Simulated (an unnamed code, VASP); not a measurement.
## Cu: VASP beside the unnamed code

POSCAR

```
Cu
1.0
    2.5721081199      0.0000000000      0.0000000000
   -1.2860540599      2.1945920917      0.0000000000
    0.0000000000      0.0000000000      4.1125710000
Cu
2
Direct
    0.3333333333      0.6666666667      0.2500000000
    0.6666666667      0.3333333333      0.7500000000
```

INCAR.step1

```
ALGO = Normal
EDIFF = 1E-4
ENCUT = 520
GGA = PE
ISMEAR = 0
LASPH = T
LCHARG = F
LREAL = F
LWAVE = T
NBANDS = 18
NELM = 80
PREC = Accurate
SIGMA = 0.15
```

INCAR.step2

```
ALGO = Normal
EDIFF = 1E-6
ENCUT = 520
ISIF = 2
ISMEAR = 0
ISTART = 1
LASPH = T
LCHARG = T
LELF = T
LMIXTAU = T
LREAL = F
LVHAR = T
LWAVE = F
METAGGA = R2SCAN
NBANDS = 18
NELM = 80
PREC = Accurate
SIGMA = 0.15
```

KPOINTS

```
k-points
0
Gamma
  24 24 12
```

Input for the unnamed code:

```yaml
crystal:
  lattice:
    - [2.5721081199, 0.0, 0.0]
    - [-1.2860540599, 2.1945920917, 0.0]
    - [0.0, 0.0, 4.112571]
  atoms:
    - { symbol: Cu, position: [0.3333333333, 0.6666666667, 0.25] }
    - { symbol: Cu, position: [0.6666666667, 0.3333333333, 0.75] }
basis:
  ecutwfc: 500
kpoints:
  mp_grid: { grid: [24, 24, 12] }
hamiltonian:
  xc: r2scan
scf:
  occupations: { method: gaussian, width: 0.15 }
output:
  forces: true
  stress: true
  eigenvalues: true
```

Change from the starting cell: strain +0.0150 x Voigt [1, 0, 0, 0, 0, 0], atoms carried along.

Alike in both runs: task single point; functional r2SCAN; k mesh 24 × 24 × 12; occupations gaussian, width 0.15 eV; no spin polarisation.

|  | VASP | unnamed code |
| --- | --- | --- |
| version | VASP 6.6.1 | unnamed code |
| potentials or method | VASP PAW PBE potentials, release 64 (Cu) | scalar-relativistic, plane waves, PAW |
| plane-wave cutoff (eV) | 520 | 500 |
| valence electrons in the cell | 22 | 38 |

```csv
,VASP,unnamed code,unnamed code less VASP
gap on the k mesh at the Fermi level (eV),none,none,-
pressure (GPa),-1.3,-2.1,-0.72
"traceless stress, the component that is largest in VASP (GPa)",2.15,2.13,-0.017
rms of the force components (eV/Å),0.015,0.017,+0.0017
```

VASP's potentials were made for PBE, not for r2SCAN. Atom by atom the forces differ by 0.002 eV/Å (rms over components). A gap of «none» marks a metal or a gap that the smearing closes. VASP's potentials hold 22 valence electrons a cell and the unnamed code's 38, so a difference there can come from the potentials and not from the codes.

Cost of the runs:

|  | VASP | unnamed code |
| --- | --- | --- |
| wall time | not given | 127 s |
| run on | 1 core | 1 thread |
| processor | Intel Xeon 6975P-C (Granite Rapids) | Intel Xeon at 2.5 GHz (Skylake/Cascade Lake) |
| launch command | `mpirun -np 1 vasp_std > vasp.out` | `dft run input.yaml --threads 1 --pin off --max-ram 2560MiB --backend cpu --events-out ev --progress --plain --runs-dir out` |

Each time is that of a single run on a host shared with other jobs, which can slow it. A time includes anything else that the run computed. The unnamed code was a development build. These times show the scale of the cost.
